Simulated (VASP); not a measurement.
Mg2C:

```
CELL_PARAMETERS angstrom
0.00000 2.71094 2.71094
2.71094 0.00000 2.71094
2.71094 2.71094 0.00000
ATOMIC_POSITIONS crystal
C 0.00000 0.00000 0.00000
Mg 0.25000 0.25000 0.25000
Mg 0.75000 0.75000 0.75000
```

Base run:

| Item | Value |
| --- | --- |
| Program | VASP 6.6.1 |
| Functional | PBE0 |
| Potentials or basis | VASP PAW PBE potentials, release 64 (C, Mg) |
| Cutoff | 520 eV |
| k mesh | 6 × 6 × 6 |
| Occupations | gaussian, width 0.01 eV |
| Spin | no spin polarisation |

Its results: band gap on the k mesh 2.07 eV (least direct gap 2.97 eV); pressure -0.7 GPa.

Task: The run is repeated on the same cell with these changes: functional from PBE0 to r2SCANh; share of exact exchange from 0.25 to 0.1. What comes out?

Result: Band gap on the k mesh 1.58 eV (least direct gap 2.46 eV); pressure -1.0 GPa.

Caveats: the structure was generated, so it needn't be the stable form of Mg2C; the PAW data sets were made with another functional, which shifts forces and pressure a little.

A k mesh can miss the band edges.

Wall-clock times with 3 atoms in the input: r2SCANh single point, 8.8 min; PBE0 single point, 13 min. They ran on one MPI rank of AMD EPYC 9R45 (Zen 5). Launch command: `mpirun -np 1 vasp_std > vasp.out`. This isn't a like-for-like benchmark. The hosts were shared with other jobs, which can slow a run.
